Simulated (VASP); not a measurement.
# Te2Mo in VASP: notebook, part 2 of 2

VASP 6.6.1. Earlier steps stand in the parts before.

### 5 Single point, PBE+D3(BJ)

This run uses another cell than the first one.

Contents of INCAR:

```
PREC = Accurate ; ENCUT = 400
EDIFF = 1E-6 ; ISMEAR = 0
SIGMA = 0.02 ; LREAL = False
LASPH = True ; NELM = 120
ALGO = Normal ; ISIF = 2
LWAVE = False ; LCHARG = False
LDIPOL = True ; IDIPOL = 3
DIPOL = 0.5 0.5 0.500 ; GGA = PE
IVDW = 12 ; NBANDS = 20
GGA_COMPAT = False ; NELMDL = -8
```

Contents of KPOINTS:

```
Automatic mesh
0
Gamma
  9 9 1
```

Contents of POSCAR:

```
Te2Mo
1.0
    3.5750000000      0.0000000000      0.0000000000
   -1.7875000000      3.0960408185      0.0000000000
    0.0000000000      0.0000000000     32.0000000000
Mo Te
1 2
Direct
    0.0000000000      0.0000000000      0.5000000000
    0.3333333333      0.6666666667      0.5552968750
    0.3333333333      0.6666666667      0.4447031250
```

Potentials or basis: VASP PAW PBE potentials, release 64 (Mo_sv, Te).

Started as:

```sh
$ cat potpaw_PBE.64/Mo_sv/POTCAR potpaw_PBE.64/Te/POTCAR > POTCAR
$ mpirun -np 1 vasp_std > vasp.out
```

OUTCAR:

```text
PREC = Accurate
   ENCUT = 400
   EDIFF = 1E-6
   ISMEAR = 0
   LREAL = False
   LASPH = True
   NELM = 120
   ISIF = 2
   GGA = PE
   IVDW = 12
   NELMDL = -8
 IVDW          = 12

 ion  position               nearest neighbor table
   1  0.000  0.000  0.500-   2 2.72   3 2.72   2 2.72   3 2.72   2 2.72   3 2.72
   2  0.333  0.667  0.555-   1 2.72   1 2.72   1 2.72   3 3.54
   3  0.333  0.667  0.445-   1 2.72   1 2.72   1 2.72   2 3.54

  LATTYP: Found a hexagonal cell.
 ALAT       =     3.5750000000
 C/A-ratio  =     8.9510489510

  Lattice vectors:

 A1 = (   3.5750000000,   0.0000000000,   0.0000000000)
 A2 = (  -1.7875000000,   3.0960408185,   0.0000000000)
 A3 = (   0.0000000000,   0.0000000000,  32.0000000000)

Analysis of symmetry for initial positions (statically):
=====================================================================
 Subroutine PRICEL returns:
 Original cell was already a primitive cell.

 Routine SETGRP: Setting up the symmetry group for a
 hexagonal supercell.

 Subroutine GETGRP returns: Found 12 space group operations
 (whereof 12 operations were pure point group operations)
 out of a pool of 24 trial point group operations.

The static configuration has the point symmetry D_3h.

Analysis of symmetry for dynamics (positions and initial velocities):
=====================================================================
 Subroutine PRICEL returns:
 Original cell was already a primitive cell.

 Routine SETGRP: Setting up the symmetry group for a
 hexagonal supercell.

 Subroutine GETGRP returns: Found 12 space group operations
 (whereof 12 operations were pure point group operations)
 out of a pool of 24 trial point group operations.

The dynamic configuration has the point symmetry D_3h.

 Subroutine INISYM returns: Found 12 space group operations
 (whereof 12 operations are pure point group operations),
 and found     1 'primitive' translations

----------------------------------------------------------------------------------------

                                     Primitive cell

  volume of cell :     354.1871

  direct lattice vectors                    reciprocal lattice vectors
     3.575000000  0.000000000  0.000000000     0.279720280  0.161496579  0.000000000
    -1.787500000  3.096040819  0.000000000     0.000000000  0.322993158  0.000000000
     0.000000000  0.000000000 32.000000000     0.000000000  0.000000000  0.031250000

  length of vectors
     3.575000000  3.575000000 32.000000000     0.322993158  0.322993158  0.031250000

  position of ions in fractional coordinates (direct lattice)
     0.000000000  0.000000000  0.500000000
     0.333333333  0.666666667  0.555296875
     0.333333333  0.666666667  0.444703125

  ion indices of the primitive-cell ions
   primitive index   ion index
                 1           1
                 2           2
                 3           3

----------------------------------------------------------------------------------------

 KPOINTS: Automatic mesh

Automatic generation of k-mesh.
 Grid dimensions read from file:
 generate k-points for:    9    9    1

 Generating k-lattice:

  Cartesian coordinates                     Fractional coordinates (reciprocal lattice)
     0.031080031  0.017944064  0.000000000     0.111111111  0.000000000  0.000000000
[... 25 lines left out ...]
  0.222222  0.222222  0.000000      6.000000
  0.333333  0.222222  0.000000     12.000000
  0.333333  0.333333  0.000000      2.000000
   k-points           NKPTS =     12   k-points in BZ     NKDIM =     12   number of bands    NBANDS=     20
   number of dos      NEDOS =    301   number of ions     NIONS =      3
   total plane-waves  NPLWV = 120960
   dimension x,y,z NGX =    24 NGY =   24 NGZ =  210
   dimension x,y,z NGXF=    48 NGYF=   48 NGZF=  420
   ions per type =               1   2
   NGX,Y,Z   is equivalent  to a cutoff of  11.16, 11.16, 10.91 a.u.
   NGXF,Y,Z  is equivalent  to a cutoff of  22.32, 22.32, 21.82 a.u.
 SYSTEM =  unknown system
   PREC   = accura    normal or accurate (medium, high low for compatibility)
   ISTART =      0    job   : 0-new  1-cont  2-samecut
   ICHARG =      2    charge: 1-file 2-atom 10-const
   ISPIN  =      1    spin polarized calculation?
   LNONCOLLINEAR =      F non collinear calculations
   LSORBIT =      F    spin-orbit coupling
   LASPH  =      T    aspherical Exc in radial PAW
   ENCUT  =  400.0 eV  29.40 Ry    5.42 a.u.   5.83  5.83 52.18*2*pi/ulx,y,z
   NELM   =    120;   NELMIN=  2; NELMDL= -8     # of ELM steps
   EDIFF  = 0.1E-05   stopping-criterion for ELM
   LREAL  =      F    real-space projection
   EDIFFG = 0.1E-04   stopping-criterion for IOM
   NSW    =      0    number of steps for IOM
   IBRION =     -1    ionic relax: 0-MD 1-quasi-New 2-CG
   NFREE  =      0    steps in history (QN), initial steepest desc. (CG)
   ISIF   =      2    stress and relaxation
   ISYM   =      2    0-nonsym 1-usesym 2-fastsym
   POTIM  = 0.5000    time-step for ionic-motion
   TEBEG  =    0.0;   TEEND  =   0.0 temperature during run
   PSTRESS=    0.0 pullay stress
   NELECT =      26.0000    total number of electrons
   NUPDOWN=      -1.0000    fix difference up-down
   EMIN   =  10.00;   EMAX   =-10.00  energy-range for DOS
   EFERMI =   0.00;   METHOD = LEGACY
   ISMEAR =     0;   SIGMA  =   0.02  broadening in eV -4-tet -1-fermi 0-gaus
   EFERMI_NEDOS =   21; number of points for ismear=-14 and -15
   IALGO  =     38    algorithm
   IMIX   =      4    mixing-type and parameters
     AMIX     =   0.40;   BMIX     =  1.00
     AMIX_MAG =   1.60;   BMIX_MAG =  1.00
  volume/ion in A,a.u.               =     118.06       796.72
  Fermi-wavevector in a.u.,A,eV,Ry     =   0.685470  1.295350  6.392955  0.469869
  Thomas-Fermi vector in A             =   1.765420
   LORBIT       =      0    0 simple, 1 ext, 2 COOP (PROOUT), +10 PAW based schemes
   GGA     = PE    functional components
   LHFCALC =     F    Hartree Fock is set to
   AEXX    =    0.0000 exact exchange contribution
   IVDW    =    12    specifies the selected vdW correction
   LEPSILON=     F    determine dielectric tensor
   LRPA    =     F    only Hartree local field effects (RPA)
 non-spin polarized calculation
 Gauss-broadening in eV      SIGMA  =   0.02
  energy-cutoff  :      400.00
  volume of cell :      354.19
 maximum number of plane-waves:      6462
 NGX is ok and might be reduce to    24
   NGX = 11   NGY = 11   NGZ =105

 dipolmoment           0.000000      0.000000      0.000000 electrons x Angstroem

 number of electron      25.9999998 magnetization

 dipolmoment           0.000000      0.000000     -0.000000 electrons x Angstroem

 Free energy of the ion-electron system (eV)
  ---------------------------------------------------
  ext. energy  EPLUGINS =         0.00000000
  ---------------------------------------------------
  free energy    TOTEN  =       -18.00620638 eV

  energy without entropy =      -18.00620638  energy(sigma->0) =      -18.00620638

 E-fermi :  -2.0740     XC(G=0):  -2.6060

 val. band max:       -2.2417751627   @ k =   0.3333   0.3333   0.0000
 cond. band min:      -1.2431110252   @ k =   0.3333   0.3333   0.0000
 fundamental gap:      0.9986641376
 Fermi energy:        -2.0739868869

 k-point     1 :       0.0000    0.0000    0.0000
  band No.  band energies     occupation
      1     -62.8831      2.00000
      2     -37.0240      2.00000
      3     -36.9480      2.00000
      4     -36.9480      2.00000
      5     -14.7514      2.00000
      6     -13.7161      2.00000
[... 265 lines left out ...]
     19       3.0434      0.00000
     20       5.1931      0.00000

------------------------ aborting loop because EDIFF is reached ----------------------------------------

 vacuum level on the upper side and lower side of the slab       (xc-potential included)        -0.008        -0.008

 Edisp (eV)   -1.16674

 E8    (eV) :    -0.5689

  FORCE on cell =-STRESS in cart. coord.  units (eV):
  Direction    XX          YY          ZZ          XY          YZ          ZX
  --------------------------------------------------------------------------------------
  -------------------------------------------------------------------------------------
  Total      -1.10810    -1.10810     0.99793     0.00000     0.00000    -0.00000
  in kB      -5.01253    -5.01253     4.51419     0.00000     0.00000    -0.00000
  external pressure =       -1.84 kB  Pullay stress =        0.00 kB

 VOLUME and BASIS-vectors are now :
 -----------------------------------------------------------------------------
  energy-cutoff  :      400.00
  volume of cell :      354.19
      direct lattice vectors                 reciprocal lattice vectors
     3.575000000  0.000000000  0.000000000     0.279720280  0.161496579  0.000000000
    -1.787500000  3.096040819  0.000000000     0.000000000  0.322993158  0.000000000
     0.000000000  0.000000000 32.000000000     0.000000000  0.000000000  0.031250000

 POSITION                                       TOTAL-FORCE (eV/Angst)
 -----------------------------------------------------------------------------------
      0.00000      0.00000     16.00000         0.000000     -0.000000      0.000000
     -0.00000      2.06403     17.76950        -0.000000      0.000000      0.314044
     -0.00000      2.06403     14.23050        -0.000000     -0.000000     -0.314044
 -----------------------------------------------------------------------------------
    total drift:                                0.000000     -0.000000     -0.000000

  FREE ENERGIE OF THE ION-ELECTRON SYSTEM (eV)
  ---------------------------------------------------
  free  energy   TOTEN  =       -19.1729499543 eV

  energy  without entropy=      -19.1729499543  energy(sigma->0) =      -19.17294995

 vacuum level on the upper side and lower side of the slab         2.726         2.726
```

Run time: 4 min. Hardware: 1 thread of Intel Xeon 8259CL, shared host; peak memory 0.35 GiB.

Results:

```
Free energy                : -19.1729 eV
Largest force              : 0.314 eV/Å
Band gap on the k mesh     : 1.00 eV
Dispersion energy per atom : -0.389 eV
```

Forces in eV/Å, atoms in the order of the input:
```
Mo   0.000  0.000  0.000
Te   0.000  0.000  0.314
Te   0.000  0.000 -0.314
```

Levels at points of the mesh, in eV from the valence-band top:
```
           k point  band 11  band 12  band 13  band 14  band 15  band 16
(0.00, 0.00, 0.00)    -0.94    -0.94    -0.29     3.06     3.06     3.37
```

Caveat: spin-orbit coupling is left out, which moves the levels of the heavy elements.

### 6 Single point, PBE+D3(BJ)

This run uses another cell than the first one.

Contents of INCAR:

```
SYSTEM = Te2Mo
ALGO = Normal
DIPOL = 0.5 0.5 0.500
EDIFF = 1E-6
ENCUT = 400
GGA = PE
GGA_COMPAT = .False.
IDIPOL = 3
ISIF = 2
ISMEAR = 0
IVDW = 12
LASPH = .True.
LCHARG = .False.
LDIPOL = .True.
LREAL = .False.
LWAVE = .False.
NBANDS = 20
NELM = 120
NELMDL = -8
PREC = Accurate
SIGMA = 0.02
```

Contents of KPOINTS:

```
k-points
0
Gamma
  9 9 1
  0 0 0
```

Contents of POSCAR:

```
Te2Mo
1.0
    3.5750000000      0.0000000000      0.0000000000
   -1.7875000000      3.0960408185      0.0000000000
    0.0000000000      0.0000000000     32.0000000000
Mo Te
1 2
Direct
    0.0000000000      0.0000000000      0.5000000000
    0.3333333333      0.6666666667      0.5582500000
    0.3333333333      0.6666666667      0.4417500000
```

Potentials or basis: VASP PAW PBE potentials, release 64 (Mo_sv, Te).

Started as:

```sh
$ cat potpaw_PBE.64/Mo_sv/POTCAR potpaw_PBE.64/Te/POTCAR > POTCAR
$ mpirun -np 1 vasp_std > vasp.out
```

Run time: 3.9 min. Hardware: 1 thread of Intel Xeon 8259CL, shared host; peak memory 0.35 GiB.

Results (log left out):

* Free energy: -19.1131 eV
* Largest force: 0.892 eV/Å
* Band gap on the k mesh: 1.09 eV
* Dispersion energy per atom: -0.381 eV

Forces on the atoms (eV/Å):
```
Mo   0.000  0.000  0.000
Te   0.000  0.000 -0.892
Te   0.000  0.000  0.892
```

Levels at points of the mesh, in eV from the valence-band top:
| k point | band 9 | band 10 | band 11 | band 12 | band 13 | band 14 | band 15 | band 16 | band 17 | band 18 |
| --- | --- | --- | --- | --- | --- | --- | --- | --- | --- | --- |
| (0.00, 0.00, 0.00) | -1.48 | -1.48 | -0.79 | -0.79 | -0.55 | 2.89 | 2.89 | 3.10 | 3.10 | 4.06 |

Caveat: spin-orbit coupling is left out, which moves the levels of the heavy elements.

### 7 The runs side by side

| cell | gap on the mesh (eV) | largest force (eV/Å) |
| --- | --- | --- |
| a = 3.505, b = 3.505, c = 32.000 Å, angles 90.0, 90.0, 120.0°, 3 atoms, atomic positions A | 1.06 | 1.13 |
| a = 3.505, b = 3.505, c = 32.000 Å, angles 90.0, 90.0, 120.0°, 3 atoms, atomic positions B | 1.19 | 0.02 |
| a = 3.575, b = 3.575, c = 32.000 Å, angles 90.0, 90.0, 120.0°, 3 atoms, atomic positions C | 0.84 | 1.87 |
| a = 3.575, b = 3.575, c = 32.000 Å, angles 90.0, 90.0, 120.0°, 3 atoms, atomic positions D | 1.00 | 0.31 |
| a = 3.575, b = 3.575, c = 32.000 Å, angles 90.0, 90.0, 120.0°, 3 atoms, atomic positions E | 1.09 | 0.89 |

Alike in all rows: task single point; level PBE+D3(BJ); potentials or basis VASP PAW PBE potentials, release 64 (Mo_sv, Te); no spin polarisation; k mesh 9 × 9 × 1; cutoff (eV) 400; smearing gaussian 0.02 eV.

Caveats: spin-orbit coupling is left out, which moves the levels of the heavy elements.

Total energies depend on the potentials used, so only differences within one code and one set of settings carry meaning.
